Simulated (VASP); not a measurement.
Set up this calculation in VASP 6.6.1, as the native input.

```yaml
Task: single point
Functional: PBE
Potentials_or_basis: VASP PAW PBE potentials, release 64 (La, O)
Cutoff: 520 eV
k_mesh: 12 × 12 × 12
Occupations: fermi-dirac, width 0.0612256 eV
Spin: no spin polarisation
Dipole_correction: no
Further_INCAR_settings: ALGO = Normal; EDIFF = 1e-07; NBANDS = 22
```

The structure of LaO3 (ReO3 type) lies in POSCAR:

```
LaO3
1.0
    4.4912268492      0.0000000000      0.0000000000
    0.0000000000      4.4912268492      0.0000000000
    0.0000000000      0.0000000000      4.4912268492
La O
1 3
Direct
    0.0000000000      0.0000000000      0.0000000000
    0.5000000000      0.0000000000      0.0000000000
    0.0000000000      0.5000000000      0.0000000000
    0.0000000000      0.0000000000      0.5000000000
```

These files were run (other wordings do the same):

INCAR

```
SYSTEM = LaO3
PREC = Accurate ; ENCUT = 520
EDIFF = 1E-7 ; ISMEAR = -1
SIGMA = 0.06122561905347299 ; LREAL = .FALSE.
LASPH = .TRUE. ; NELM = 60
ALGO = Normal ; ISIF = 2
LWAVE = .FALSE. ; LCHARG = .TRUE.
GGA = PE ; LELF = .TRUE.
LVHAR = .TRUE. ; NBANDS = 22
```

KPOINTS

```
Automatic mesh
0
G
  12 12 12
  0 0 0
```

Potentials or basis: VASP PAW PBE potentials, release 64 (La, O).

The run is started by

```bash
$ cat potpaw_PBE.64/La/POTCAR potpaw_PBE.64/O/POTCAR > POTCAR
$ mpirun -np 1 vasp_std > vasp.out
```

It gave:

```
Pressure               : 0.3 GPa
Band gap on the k mesh : zero (an odd number of electrons rules out a gap without spin polarisation)
```

Caveat: spin-orbit coupling is left out, which moves the levels of the heavy elements; an odd number of electrons without spin polarisation forces a metal; a magnetic or distorted state may lie lower.

Wall time 83 s on 1 thread of Intel(R) Xeon(R) 6975P-C (Granite Rapids), on a shared host, peak memory 0.32 GiB.
